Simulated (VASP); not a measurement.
# Sn2Ir (I4/mmm) in VASP: electric field gradients with LDA

Aim: the electric field gradients of Sn2Ir with LDA.

Program: VASP 6.6.1. These are calculated values, not measurements. Logs are shortened: lines on timing, memory, paths and dates and some standing lists are left out, and cuts for length are marked.

## (1) The cell of the first run

The structure is tetragonal, space group I4/mmm (No. 139). The conventional cell has a = 4.571 Å, b = 4.571 Å, c = 6.338 Å, α = 90.00°, β = 90.00°, γ = 90.00°. Sn (site symmetry -4m2) has 4 Ir at 2.78 Å and 6 Sn at 3.17 to 3.23 Å within 3.7 Å. Ir (site symmetry 4/mmm) has 8 Sn at 2.78 Å within 3.7 Å.

## (2) Electric field gradients, LDA (equal xx and yy strain of +2 %)

INCAR

```
  ALGO = Normal
  EDIFF = 1E-8
  ENCUT = 520
  ISIF = 2
  ISMEAR = -1
  LASPH = T
  LCHARG = F
  LEFG = T
  LREAL = F
  LWAVE = F
  NBANDS = 26
  NELM = 80
  PREC = Accurate
  SIGMA = 0.03
```

KPOINTS

```
k-points
0
Gamma
  10 10 10
```

POSCAR

```
Sn2Ir
1.0
    0.0000000000      3.2323800000      3.1690000000
    3.2323800000      0.0000000000      3.1690000000
    3.2323800000      3.2323800000      0.0000000000
Sn Ir
2 1
Direct
    0.2500000000      0.2500000000      0.2500000000
    0.7500000000      0.7500000000      0.7500000000
    0.0000000000      0.0000000000      0.0000000000
```

Potentials or basis: VASP PAW LDA potentials, release 64 (Sn_d, Ir).

Launch:

```
$ cat potpaw_LDA.64/Sn_d/POTCAR potpaw_LDA.64/Ir/POTCAR > POTCAR
$ mpirun -np 1 vasp_std > vasp.out
```

OUTCAR:

```text
EDIFF = 1E-8
   ENCUT = 520
   ISIF = 2
   ISMEAR = -1
   LASPH = T
   LREAL = F
   NELM = 80
   PREC = Accurate

 ion  position               nearest neighbor table
   1  0.250  0.250  0.250-   3 2.78   3 2.78   3 2.78   3 2.78   2 3.17   2 3.17   2 3.23   2 3.23
                             2 3.23   2 3.23
   2  0.750  0.750  0.750-   3 2.78   3 2.78   3 2.78   3 2.78   1 3.17   1 3.17   1 3.23   1 3.23
                             1 3.23   1 3.23
   3  0.000  0.000  0.000-   2 2.78   2 2.78   2 2.78   1 2.78   2 2.78   1 2.78   1 2.78   1 2.78

  LATTYP: Found a body centered tetragonal cell.
 ALAT       =     4.5712756347
 C/A-ratio  =     1.3864838847

  Lattice vectors:

 A1 = (   0.0000000000,  -3.2323800000,  -3.1690000000)
 A2 = (   0.0000000000,   3.2323800000,  -3.1690000000)
 A3 = (   3.2323800000,   0.0000000000,   3.1690000000)

Analysis of symmetry for initial positions (statically):
=====================================================================
 Subroutine PRICEL returns:
 Original cell was already a primitive cell.

 Routine SETGRP: Setting up the symmetry group for a
 body centered tetragonal supercell.

 Subroutine GETGRP returns: Found 16 space group operations
 (whereof 16 operations were pure point group operations)
 out of a pool of 16 trial point group operations.

The static configuration has the point symmetry D_4h.

Analysis of symmetry for dynamics (positions and initial velocities):
=====================================================================
 Subroutine PRICEL returns:
 Original cell was already a primitive cell.

 Routine SETGRP: Setting up the symmetry group for a
 body centered tetragonal supercell.

 Subroutine GETGRP returns: Found 16 space group operations
 (whereof 16 operations were pure point group operations)
 out of a pool of 16 trial point group operations.

The dynamic configuration has the point symmetry D_4h.

 Subroutine INISYM returns: Found 16 space group operations
 (whereof 16 operations are pure point group operations),
 and found     1 'primitive' translations

----------------------------------------------------------------------------------------

[... 135 lines left out ...]
  ---------------------------------------------------
  ext. energy  EPLUGINS =         0.00000000
  ---------------------------------------------------
  free energy    TOTEN  =       -20.18039406 eV

  energy without entropy =      -20.17562594  energy(sigma->0) =      -20.17801000

 E-fermi :   8.2596     XC(G=0): -11.3980

 val. band max:        8.2463856694   @ k =   0.4000   0.1000   0.0000
 cond. band min:       8.2602915787   @ k =   0.3000   0.2000   0.0000
 fundamental gap:      0.0139059093
 Fermi energy:         8.2595944356

 k-point     1 :       0.0000    0.0000    0.0000
  band No.  band energies     occupation
      1     -13.1425      2.00000
      2     -13.1113      2.00000
      3     -13.0269      2.00000
      4     -13.0269      2.00000
      5     -13.0106      2.00000
      6     -12.8782      2.00000
[... 685 lines left out ...]
     25      17.7441      0.00000
     26      18.2393      0.00000

 [... further k-points ...]

------------------------ aborting loop because EDIFF is reached ----------------------------------------

  FORCE on cell =-STRESS in cart. coord.  units (eV):
  Direction    XX          YY          ZZ          XY          YZ          ZX
  --------------------------------------------------------------------------------------
  -------------------------------------------------------------------------------------
  Total       -2.8332636     -2.8332636     -2.2011588      0.0000000     -0.0000000     -0.0000000
  in kB      -68.5489022    -68.5489022    -53.2555521      0.0000000     -0.0000000     -0.0000000
  external PRESSURE =     -63.4511188 kB  Pullay stress =       0.0000000 kB

 VOLUME and BASIS-vectors are now :
 -----------------------------------------------------------------------------
  energy-cutoff  :      520.00
  volume of cell :       66.22
      direct lattice vectors                 reciprocal lattice vectors
     0.000000000  3.232380000  3.169000000    -0.154684783  0.154684783  0.157778479
     3.232380000  0.000000000  3.169000000     0.154684783 -0.154684783  0.157778479
     3.232380000  3.232380000  0.000000000     0.154684783  0.154684783 -0.157778479

 POSITION                                       TOTAL-FORCE (eV/Angst)
 -----------------------------------------------------------------------------------
      1.61619      1.61619      1.58450        -0.000000     -0.000000     -0.000000
      4.84857      4.84857      4.75350         0.000000      0.000000      0.000000
      0.00000      0.00000      0.00000         0.000000      0.000000      0.000000
 -----------------------------------------------------------------------------------
    total drift:                                0.000000      0.000000      0.000000

  FREE ENERGIE OF THE ION-ELECTRON SYSTEM (eV)
  ---------------------------------------------------
  free  energy   TOTEN  =       -20.1803940649 eV

  energy  without entropy=      -20.1756259354  energy(sigma->0) =      -20.17801000

 Electric field gradients (V/A^2)
---------------------------------------------------------------------
 ion       V_xx      V_yy      V_zz      V_xy      V_xz      V_yz
---------------------------------------------------------------------
   1      -2.606    -2.606     5.211    -0.001    -0.001    -0.001
   2      -2.606    -2.606     5.211    -0.001    -0.001    -0.001
   3      -5.618    -5.618    11.237     0.000     0.000     0.000
---------------------------------------------------------------------

 Electric field gradients after diagonalization (V/A^2)
 (convention: |V_zz| > |V_xx| > |V_yy|)
----------------------------------------------------------------------
 ion       V_xx      V_yy      V_zz     asymmetry (V_yy - V_xx)/ V_zz
----------------------------------------------------------------------
   1      -2.606    -2.605     5.211       0.000
   2      -2.606    -2.605     5.211       0.000
   3      -5.618    -5.618    11.237       0.000
----------------------------------------------------------------------

           NMR quadrupolar parameters

 Cq : quadrupolar parameter    Cq=e*Q*V_zz/h
 eta: asymmetry parameters     (V_yy - V_xx)/ V_zz
 Q  : nuclear electric quadrupole moment in mb (millibarn)
----------------------------------------------------------------------
 ion       Cq(MHz)       eta       Q (mb)
----------------------------------------------------------------------
   1       0.013       0.000       1.000
   2       0.013       0.000       1.000
   3       0.027       0.000       1.000
----------------------------------------------------------------------
```

OSZICAR:

```text
N       E                     dE             d eps       ncg     rms          rms(c)
DAV:   1     0.353341390999E+03    0.35334E+03   -0.18056E+04  5422   0.213E+03
DAV:   2     0.217506692353E+02   -0.33159E+03   -0.32086E+03  5304   0.521E+02
DAV:   3    -0.191158277325E+02   -0.40866E+02   -0.40200E+02  6102   0.169E+02
DAV:   4    -0.205636471094E+02   -0.14478E+01   -0.14434E+01  6212   0.349E+01
DAV:   5    -0.206047187958E+02   -0.41072E-01   -0.41065E-01  7238   0.561E+00    0.832E+00
DAV:   6    -0.203076237293E+02    0.29710E+00   -0.36816E-01  5922   0.631E+00    0.349E+00
DAV:   7    -0.202026733888E+02    0.10495E+00   -0.12831E-01  6726   0.358E+00    0.183E+00
DAV:   8    -0.201811526135E+02    0.21521E-01   -0.79959E-02  6052   0.242E+00    0.336E-01
DAV:   9    -0.201804153051E+02    0.73731E-03   -0.58164E-03  6494   0.937E-01    0.768E-02
DAV:  10    -0.201803843456E+02    0.30960E-04   -0.34589E-04  6566   0.240E-01    0.483E-02
DAV:  11    -0.201803933710E+02   -0.90254E-05   -0.37311E-05  6462   0.612E-02    0.812E-03
DAV:  12    -0.201803940686E+02   -0.69760E-06   -0.29491E-06  6988   0.152E-02    0.442E-03
DAV:  13    -0.201803940656E+02    0.30632E-08   -0.18392E-07  5670   0.402E-03    0.852E-04
DAV:  14    -0.201803940649E+02    0.63847E-09   -0.86763E-09  4382   0.123E-03
   1 F= -.20180394E+02 E0= -.20178010E+02  d E =-.476813E-02
```

It took 3.3 min on 1 thread of Intel Xeon 8481C, shared host; peak memory 0.29 GiB.

What came out:

- Free energy: -20.1804 eV
- Pressure: -6.3 GPa
- Band gap on the k mesh: zero (an odd number of electrons rules out a gap without spin polarisation)
- Largest electric field gradient by atom: Sn +5.2; Ir +11.2 V/Å²

Stress tensor (GPa, compression positive):
```
-6.85  0.00  0.00
 0.00 -6.85  0.00
 0.00  0.00 -5.33
```

Electric field gradients, principal values (V/Å²):
| atom | least | middle | greatest (by size) |
| --- | --- | --- | --- |
| 1 Sn | -2.605 | -2.606 | 5.211 |
| 2 Sn | -2.605 | -2.606 | 5.211 |
| 3 Ir | -5.618 | -5.618 | 11.237 |

Caveat: the cell differs from its parent crystal (equal xx and yy strain of +2 %); the cell stands under tension; without QUAD_EFG the Cq values of the log hold for a quadrupole moment of 1 mb, not for the nuclei; spin-orbit coupling is left out, which moves the levels of the heavy elements.
